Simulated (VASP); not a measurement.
# AlCo (Pm-3m) in VASP: notebook

The runs below take AlCo through single point, relaxation of cell and atoms, with LDA.

All numbers are computed with VASP 6.6.1; they aren't measurements. Logs are shortened: lines on timing, memory, paths and dates and some standing lists are left out, and cuts for length are marked.

**1. The cell of the first run**

Symmetry: Pm-3m, No. 221, cubic system. Conventional cell: a = 2.750 Å, b = 2.750 Å, c = 2.750 Å, α = 90.00°, β = 90.00°, γ = 90.00°. Al (site symmetry m-3m) has 8 Co at 2.38 Å and 6 Al at 2.75 Å within 3.1 Å. Co (site symmetry m-3m) has 8 Al at 2.38 Å and 6 Co at 2.75 Å within 3.1 Å.

**2. Single point, LDA, collinear spin, ferromagnetic start**

The input, INCAR:

```
PREC = Accurate
ENCUT = 600
EDIFF = 1E-6
ISMEAR = -1
SIGMA = 0.1
LREAL = F
LASPH = T
NELM = 200
ALGO = Normal
ISIF = 2
LWAVE = F
LCHARG = F
ISPIN = 2
MAGMOM = 0 2.5
LORBIT = 11
LMAXMIX = 4
GGA = CA
NBANDS = 17
GGA_COMPAT = F
```

The input, KPOINTS:

```
Automatic mesh
0
Gamma
  8 8 8
  0.5 0.5 0.5
```

The input, POSCAR:

```
AlCo
1.0
    2.7499976360      0.0000000000      0.0000000000
    0.0000000000      2.7499976360      0.0000000000
    0.0000000000      0.0000000000      2.7499976360
Al Co
1 1
Direct
    0.0000000000      0.0000000000      0.0000000000
    0.5000000000      0.5000000000      0.5000000000
```

Potentials or basis: VASP PAW LDA potentials, release 64 (Al, Co).

Launch:

```
cat potpaw_LDA.64/Al/POTCAR potpaw_LDA.64/Co/POTCAR > POTCAR
mpirun -np 1 vasp_std > vasp.out
```

OUTCAR:

```text
PREC = Accurate
   ENCUT = 600
   EDIFF = 1E-6
   ISMEAR = -1
   LREAL = F
   LASPH = T
   NELM = 200
   ISIF = 2
   ISPIN = 2
   LORBIT = 11
   GGA = CA

 ion  position               nearest neighbor table
   1  0.000  0.000  0.000-   2 2.38   2 2.38   2 2.38   2 2.38   2 2.38   2 2.38   2 2.38   2 2.38

   2  0.500  0.500  0.500-   1 2.38   1 2.38   1 2.38   1 2.38   1 2.38   1 2.38   1 2.38   1 2.38

  LATTYP: Found a simple cubic cell.
 ALAT       =     2.7499976360

  Lattice vectors:

 A1 = (   2.7499976360,   0.0000000000,   0.0000000000)
 A2 = (   0.0000000000,   2.7499976360,   0.0000000000)
 A3 = (   0.0000000000,   0.0000000000,   2.7499976360)

Analysis of symmetry for initial positions (statically):
=====================================================================
 Subroutine PRICEL returns:
 Original cell was already a primitive cell.

 Routine SETGRP: Setting up the symmetry group for a
 simple cubic supercell.

 Subroutine GETGRP returns: Found 48 space group operations
 (whereof 48 operations were pure point group operations)
 out of a pool of 48 trial point group operations.

The static configuration has the point symmetry O_h .

Analysis of symmetry for dynamics (positions and initial velocities):
=====================================================================
 Subroutine PRICEL returns:
 Original cell was already a primitive cell.

 Routine SETGRP: Setting up the symmetry group for a
 simple cubic supercell.

 Subroutine GETGRP returns: Found 48 space group operations
 (whereof 48 operations were pure point group operations)
 out of a pool of 48 trial point group operations.

The dynamic configuration has the point symmetry O_h .

Analysis of structural, dynamic, and magnetic symmetry:
=====================================================================
 Subroutine PRICEL returns:
 Original cell was already a primitive cell.

 Routine SETGRP: Setting up the symmetry group for a
 simple cubic supercell.

 Subroutine GETGRP returns: Found 48 space group operations
 (whereof 48 operations were pure point group operations)
 out of a pool of 48 trial point group operations.

The overall configuration has the point symmetry O_h .

 Subroutine INISYM returns: Found 48 space group operations
 (whereof 48 operations are pure point group operations),
 and found     1 'primitive' translations

----------------------------------------------------------------------------------------

                                     Primitive cell

  volume of cell :      20.7968

  direct lattice vectors                    reciprocal lattice vectors
     2.749997636  0.000000000  0.000000000     0.363636676  0.000000000  0.000000000
     0.000000000  2.749997636  0.000000000     0.000000000  0.363636676  0.000000000
     0.000000000  0.000000000  2.749997636     0.000000000  0.000000000  0.363636676

  length of vectors
     2.749997636  2.749997636  2.749997636     0.363636676  0.363636676  0.363636676

  position of ions in fractional coordinates (direct lattice)
     0.000000000  0.000000000  0.000000000
     0.500000000  0.500000000  0.500000000

  ion indices of the primitive-cell ions
   primitive index   ion index
                 1           1
                 2           2

----------------------------------------------------------------------------------------

 KPOINTS: Automatic mesh

Automatic generation of k-mesh.
 Grid dimensions read from file:
 generate k-points for:    8    8    8

 Generating k-lattice:

  Cartesian coordinates                     Fractional coordinates (reciprocal lattice)
     0.045454585  0.000000000  0.000000000     0.125000000  0.000000000  0.000000000
     0.000000000  0.045454585  0.000000000     0.000000000  0.125000000  0.000000000
     0.000000000  0.000000000  0.045454585     0.000000000  0.000000000  0.125000000

  Length of vectors
     0.045454585  0.045454585  0.045454585

  Shift w.r.t. Gamma in fractional coordinates (k-lattice)
     0.500000000  0.500000000  0.500000000

 Subroutine IBZKPT returns following result:
 ===========================================

 Found     20 irreducible k-points:

 Following reciprocal coordinates:
            Coordinates               Weight
  0.062500  0.062500  0.062500      8.000000
  0.187500  0.062500  0.062500     24.000000
  0.312500  0.062500  0.062500     24.000000
  0.437500  0.062500  0.062500     24.000000
  0.187500  0.187500  0.062500     24.000000
  0.312500  0.187500  0.062500     48.000000
[... 12 lines left out ...]
  0.437500  0.437500  0.312500     24.000000
  0.437500  0.437500  0.437500      8.000000
   k-points           NKPTS =     20   k-points in BZ     NKDIM =     20   number of bands    NBANDS=     17
   number of dos      NEDOS =    301   number of ions     NIONS =      2
   total plane-waves  NPLWV =  13824
   dimension x,y,z NGX =    24 NGY =   24 NGZ =   24
   dimension x,y,z NGXF=    48 NGYF=   48 NGZF=   48
   ions per type =               1   1
   NGX,Y,Z   is equivalent  to a cutoff of  14.51, 14.51, 14.51 a.u.
   NGXF,Y,Z  is equivalent  to a cutoff of  29.02, 29.02, 29.02 a.u.
 SYSTEM =  unknown system
   PREC   = accura    normal or accurate (medium, high low for compatibility)
   ISTART =      0    job   : 0-new  1-cont  2-samecut
   ICHARG =      2    charge: 1-file 2-atom 10-const
   ISPIN  =      2    spin polarized calculation?
   LNONCOLLINEAR =      F non collinear calculations
   LSORBIT =      F    spin-orbit coupling
   LASPH  =      T    aspherical Exc in radial PAW
   ENCUT  =  600.0 eV  44.10 Ry    6.64 a.u.   5.49  5.49  5.49*2*pi/ulx,y,z
   NELM   =    200;   NELMIN=  2; NELMDL= -5     # of ELM steps
   EDIFF  = 0.1E-05   stopping-criterion for ELM
   LREAL  =      F    real-space projection
   EDIFFG = 0.1E-04   stopping-criterion for IOM
   NSW    =      0    number of steps for IOM
   IBRION =     -1    ionic relax: 0-MD 1-quasi-New 2-CG
   NFREE  =      0    steps in history (QN), initial steepest desc. (CG)
   ISIF   =      2    stress and relaxation
   ISYM   =      2    0-nonsym 1-usesym 2-fastsym
   POTIM  = 0.5000    time-step for ionic-motion
   TEBEG  =    0.0;   TEEND  =   0.0 temperature during run
   PSTRESS=    0.0 pullay stress
   NELECT =      12.0000    total number of electrons
   NUPDOWN=      -1.0000    fix difference up-down
   EMIN   =  10.00;   EMAX   =-10.00  energy-range for DOS
   EFERMI =   0.00;   METHOD = LEGACY
   ISMEAR =    -1;   SIGMA  =   0.10  broadening in eV -4-tet -1-fermi 0-gaus
   EFERMI_NEDOS =   21; number of points for ismear=-14 and -15
   IALGO  =     38    algorithm
   IMIX   =      4    mixing-type and parameters
     AMIX     =   0.40;   BMIX     =  1.00
     AMIX_MAG =   1.60;   BMIX_MAG =  1.00
  volume/ion in A,a.u.               =      10.40        70.17
  Fermi-wavevector in a.u.,A,eV,Ry     =   1.362918  2.575541 25.273425  1.857544
  Thomas-Fermi vector in A             =   2.489366
   LORBIT       =     11    0 simple, 1 ext, 2 COOP (PROOUT), +10 PAW based schemes
   GGA     = CA    functional components
   LHFCALC =     F    Hartree Fock is set to
   AEXX    =    0.0000 exact exchange contribution
   IVDW    =     0    specifies the selected vdW correction
   LEPSILON=     F    determine dielectric tensor
   LRPA    =     F    only Hartree local field effects (RPA)
 spin polarized calculation
  energy-cutoff  :      600.00
  volume of cell :       20.80
 maximum number of plane-waves:       715
 NGX is ok and might be reduce to    24

 number of electron      12.0000002 magnetization       0.0001032

 number of electron      12.0000002 magnetization      -0.0000708

 Free energy of the ion-electron system (eV)
  ---------------------------------------------------
  ext. energy  EPLUGINS =         0.00000000
  ---------------------------------------------------
  free energy    TOTEN  =       -13.68527088 eV

  energy without entropy =      -13.66087230  energy(sigma->0) =      -13.67307159

 E-fermi :  11.7773     XC(G=0): -13.0454

 val. band max:       11.6993502623   @ k =   0.4375   0.4375   0.0625
 cond. band min:      11.8382368491   @ k =   0.4375   0.4375   0.3125
 fundamental gap:      0.1388865868
 Fermi energy:        11.7772772053

 spin component 1

 k-point     1 :       0.0625    0.0625    0.0625
  band No.  band energies     occupation
      1       0.2955      1.00000
      2       8.3377      1.00000
      3       8.3377      1.00000
      4      10.7545      0.99996
      5      10.7871      0.99995
      6      10.7871      0.99995
[... 9 lines left out ...]
     16      36.9244      0.00000
     17      37.0474      0.00000
[... 361 lines left out ...]
 k-point    20 :       0.4375    0.4375    0.4375
  band No.  band energies     occupation
      1       7.1603      1.00000
      2       7.4830      1.00000
      3       7.4830      1.00000
      4      11.2606      0.99433
      5      11.2606      0.99433
      6      12.8859      0.00002
[... 9 lines left out ...]
     16      44.2748      0.00000
     17      44.2751      0.00000
 Fermi energy:        11.7772772053

 spin component 2

 k-point     1 :       0.0625    0.0625    0.0625
  band No.  band energies     occupation
      1       0.2955      1.00000
      2       8.3377      1.00000
      3       8.3377      1.00000
      4      10.7545      0.99996
      5      10.7871      0.99995
      6      10.7871      0.99995
[... 9 lines left out ...]
     16      36.9244      0.00000
     17      37.0474      0.00000
[... 361 lines left out ...]
 k-point    20 :       0.4375    0.4375    0.4375
  band No.  band energies     occupation
      1       7.1604      1.00000
      2       7.4830      1.00000
      3       7.4830      1.00000
      4      11.2606      0.99433
      5      11.2606      0.99433
      6      12.8859      0.00002
[... 9 lines left out ...]
     16      44.2748      0.00000
     17      44.2750      0.00000

------------------------ aborting loop because EDIFF is reached ----------------------------------------

  FORCE on cell =-STRESS in cart. coord.  units (eV):
  Direction    XX          YY          ZZ          XY          YZ          ZX
  --------------------------------------------------------------------------------------
  -------------------------------------------------------------------------------------
  Total        1.4809503      1.4809503      1.4809503      0.0000000      0.0000000     -0.0000000
  in kB      114.0917127    114.0917127    114.0917127      0.0000000      0.0000000     -0.0000000
  external PRESSURE =     114.0917127 kB  Pullay stress =       0.0000000 kB

 VOLUME and BASIS-vectors are now :
 -----------------------------------------------------------------------------
  energy-cutoff  :      600.00
  volume of cell :       20.80
      direct lattice vectors                 reciprocal lattice vectors
     2.749997636  0.000000000  0.000000000     0.363636676  0.000000000  0.000000000
     0.000000000  2.749997636  0.000000000     0.000000000  0.363636676  0.000000000
     0.000000000  0.000000000  2.749997636     0.000000000  0.000000000  0.363636676

 POSITION                                       TOTAL-FORCE (eV/Angst)
 -----------------------------------------------------------------------------------
      0.00000      0.00000      0.00000         0.000000      0.000000      0.000000
      1.37500      1.37500      1.37500         0.000000      0.000000      0.000000
 -----------------------------------------------------------------------------------
    total drift:                                0.000000     -0.000000     -0.000000

  FREE ENERGIE OF THE ION-ELECTRON SYSTEM (eV)
  ---------------------------------------------------
  free  energy   TOTEN  =       -13.6852708837 eV

  energy  without entropy=      -13.6608723048  energy(sigma->0) =      -13.67307159

 total charge

# of ion       s       p       d       tot
------------------------------------------
    1        0.415   0.485   0.000   0.900
    2        0.481   0.597   7.619   8.696
--------------------------------------------------
tot          0.895   1.082   7.619   9.596

 magnetization (x)

# of ion       s       p       d       tot
------------------------------------------
    1       -0.000   0.000   0.000  -0.000
    2        0.000   0.000  -0.000   0.000
--------------------------------------------------
tot          0.000   0.000  -0.000   0.000
```

It took 12 s on 1 thread of Intel Xeon (Emerald Rapids), shared host; peak memory 0.14 GiB.

Results:

- Free energy: -13.6853 eV
- Pressure: 11.4 GPa
- Band gap on the k mesh: zero (filled and empty bands overlap)
- Net moment: 0.00 μB per cell
- Valence electrons inside the program's atomic spheres: Al 0.90; Co 8.70

Caveat: the cell stands under pressure; the moments typed at the start vanished in this run.

**3. Single point, LDA, collinear spin, ferromagnetic start**

This run uses another cell than the first one, of 9.41 Å³/atom.

INCAR is that of step 2.

KPOINTS is that of step 2.

The input, POSCAR:

```
AlCo
1.0
    2.6603028633      0.0000000000      0.0000000000
    0.0000000000      2.6603028633      0.0000000000
    0.0000000000      0.0000000000      2.6603028633
Al Co
1 1
Direct
    0.0000000000      0.0000000000      0.0000000000
    0.5000000000      0.5000000000      0.5000000000
```

Potentials or basis: VASP PAW LDA potentials, release 64 (Al, Co).

Launch:

```
cat potpaw_LDA.64/Al/POTCAR potpaw_LDA.64/Co/POTCAR > POTCAR
mpirun -np 1 vasp_std > vasp.out
```

Run time: 11 s. Hardware: 1 thread of Intel Xeon 8481C, shared host; peak memory 0.14 GiB.

Results (log left out):

| Item | Value |
| --- | --- |
| Free energy | -13.3693 eV |
| Pressure | 42.4 GPa |
| Band gap on the k mesh | zero (filled and empty bands overlap) |
| Net moment | 0.00 μB per cell |
| Valence electrons inside the program's atomic spheres | Al 0.97; Co 8.94 |

Levels at points of the mesh, in eV from the Fermi level:
Spin up:
```csv
k point,band 2,band 3,band 4,band 5,band 6,band 7,band 8,band 9,band 10,band 11
"(0.06, 0.06, 0.06)",-4.00,-4.00,-1.19,-1.16,-1.16,6.24,6.24,6.97,10.94,10.94
```
Spin down:
| k point | band 4 | band 5 | band 6 | band 7 | band 8 | band 9 |
| --- | --- | --- | --- | --- | --- | --- |
| (0.06, 0.06, 0.06) | -1.19 | -1.16 | -1.16 | 6.24 | 6.24 | 6.97 |

Caveat: the cell stands under pressure; the moments typed at the start vanished in this run.

**4. Relaxation of cell and atoms, LDA, collinear spin, ferromagnetic start**

This run uses another cell than the first one, of 11.21 Å³/atom.

The input, INCAR:

```
PREC = Accurate
ENCUT = 600
EDIFF = 1E-7
ISMEAR = -1
SIGMA = 0.1
LREAL = F
LASPH = T
NELM = 200
ALGO = Normal
ISIF = 3
LWAVE = F
LCHARG = F
ISPIN = 2
MAGMOM = 0 2.5
LORBIT = 11
LMAXMIX = 4
IBRION = 2
NSW = 80
EDIFFG = -0.1
GGA_COMPAT = F
NELMIN = 4
```

KPOINTS is that of step 3.

The input, POSCAR:

```
AlCo
1.0
    2.8194030000      0.0000000000      0.0000000000
    0.0000000000      2.8194030000      0.0000000000
    0.0000000000      0.0000000000      2.8194030000
Al Co
1 1
Direct
    0.0000000000      0.0000000000      0.0000000000
    0.5000000000      0.5000000000      0.5000000000
```

Launch:

```
cat potpaw_LDA.64/Al/POTCAR potpaw_LDA.64/Co/POTCAR > POTCAR
mpirun -np 1 vasp_std > vasp.out
```

Wall time 34 s (1 thread of AMD EPYC (Zen 3), shared host); peak memory 0.12 GiB.

The run converged. Its results:

* Free energy: -13.7218 eV
* Relaxed volume: 10.93 Å³/atom
* Relaxed cell: a = 2.796 Å, b = 2.796 Å, c = 2.796 Å, α = 90.00°, β = 90.00°, γ = 90.00°
* Space group after relaxing (to 0.1 Å): Pm-3m (No. 221)
* Energy gained by relaxing: 4.4 meV/atom
* Ionic steps: 3
* Pressure after relaxing: 0.0 GPa
* Band gap on the k mesh: zero (filled and empty bands overlap)
* Net moment: 0.00 μB per cell
* Valence electrons inside the program's atomic spheres: Al 0.87; Co 8.59

Step by step:
```
step  energy change (eV)  largest force (eV/Å)  pressure (GPa)  volume (Å³)
   1              0.0000                0.0000           -4.92        22.41
   2              0.0002                0.0000            5.47        21.31
   3             -0.0088                0.0000           -0.03        21.85
```

Final structure:
```
Al Co
1.0
     2.79586    0.00000    0.00000
     0.00000    2.79586    0.00000
     0.00000    0.00000    2.79586
Al Co
1 1
Direct
  0.00000 0.00000 0.00000
  0.50000 0.50000 0.50000
```

Levels at points of the mesh, in eV from the Fermi level:
Spin up:
| k point | band 4 | band 5 | band 6 | band 7 | band 8 | band 9 |
| --- | --- | --- | --- | --- | --- | --- |
| (0.06, 0.06, 0.06) | -0.95 | -0.91 | -0.91 | 5.54 | 5.54 | 6.09 |
Spin down:
```
           k point  band 2  band 3  band 4  band 5  band 6  band 7  band 8  band 9  band 10  band 11
(0.06, 0.06, 0.06)   -3.19   -3.19   -0.95   -0.91   -0.91    5.54    5.54    6.09    10.17    10.17
```

Caveat: the moments typed at the start vanished in this run.

The gap in the log of VASP goes by the Fermi energy; the results here count the filled bands.